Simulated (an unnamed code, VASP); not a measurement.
# One calculation of TaS2, two programs

INCAR

```
SYSTEM = TaS2
  ALGO = Normal
  DIPOL = 0.5 0.5 0.365
  EDIFF = 1E-6
  ENCUT = 400
  GGA = CA
  GGA_COMPAT = .False.
  IDIPOL = 3
  ISIF = 2
  ISMEAR = 0
  LASPH = .True.
  LCHARG = .False.
  LDIPOL = .True.
  LREAL = .False.
  LWAVE = .False.
  NBANDS = 18
  NELM = 120
  NELMDL = -8
  PREC = Accurate
  SIGMA = 0.04
```

File KPOINTS:

```
k-points
0
Gamma
  12 12 1
  0 0 0
```

Contents of POSCAR:

```
TaS2
1.0
    3.2669198320      0.0000000000      0.0000000000
   -1.6334599160      2.8292355667      0.0000000000
    0.0000000000      0.0000000000     25.7200000000
S Ta
2 1
Direct
    0.6666666667      0.3333333333      0.3045687960
    0.6666666667      0.3333333333      0.4251905883
    0.3333333333      0.6666666667      0.3648716906
```

Input for the unnamed code:

```yaml
crystal:
  lattice:
    - [3.266919832, 0.0, 0.0]
    - [-1.633459916, 2.8292355667, 0.0]
    - [0.0, 0.0, 25.72]
  atoms:
    - { symbol: S, position: [0.6666666667, 0.3333333333, 0.304568796] }
    - { symbol: Ta, position: [0.3333333333, 0.6666666667, 0.3648716906] }
    - { symbol: S, position: [0.6666666667, 0.3333333333, 0.4251905883] }
basis:
  ecutwfc: 420
kpoints:
  mp_grid: { grid: [12, 12, 1] }
hamiltonian:
  xc: lda
  pseudopotentials: { kind: paw, paw: { folder: soft_1 } }
scf:
  occupations: { method: gaussian, width: 0.04 }
  n_extra_bands: 7
  max_iter: 160
output:
  forces: true
  eigenvalues: true
efield:
  axis: 3
  dipole_correction: true
```

Alike in both runs: task single point; functional LDA; k mesh 12 × 12 × 1; occupations gaussian, width 0.04 eV; no spin polarisation.

|  | VASP | unnamed code |
| --- | --- | --- |
| version | VASP 6.6.1 | unnamed code |
| potentials or method | VASP PAW LDA potentials, release 64 (S, Ta_pv), cutoff 400 eV | scalar-relativistic, plane waves, PAW |
| valence electrons in the cell | 23 | 25 |

```csv
,VASP,unnamed code,unnamed code less VASP
gap on the k mesh at the Fermi level (eV),none,none,-
rms of the force components (eV/Å),0.027,0.008,-0.0193
```

LDA's correlation is that of Perdew and Zunger in VASP and of Perdew and Wang (1992) in the unnamed code. A gap of «none» marks a metal or a gap that the smearing closes. VASP's potentials hold 23 valence electrons a cell and the unnamed code's 25, so a difference there can come from the potentials and not from the codes.

Neither program's run includes spin-orbit coupling.

Run times:

|  | unnamed code | VASP |
| --- | --- | --- |
| wall time | 3.8 s | not given |
| run on | 2 threads | 1 core |
| processor | Arm Neoverse V1 | AMD EPYC 7R13 |
| launch command | `dft run input.yaml --threads 2 --pin off --max-ram 5120MiB --backend cpu --events-out ev --progress --plain --runs-dir out` | `mpirun -np 1 vasp_std > vasp.out` |

Each time is that of a single run on a shared host, so it is rough. A time includes anything else that the run computed. The unnamed code was a development build. These times show the scale of the cost.
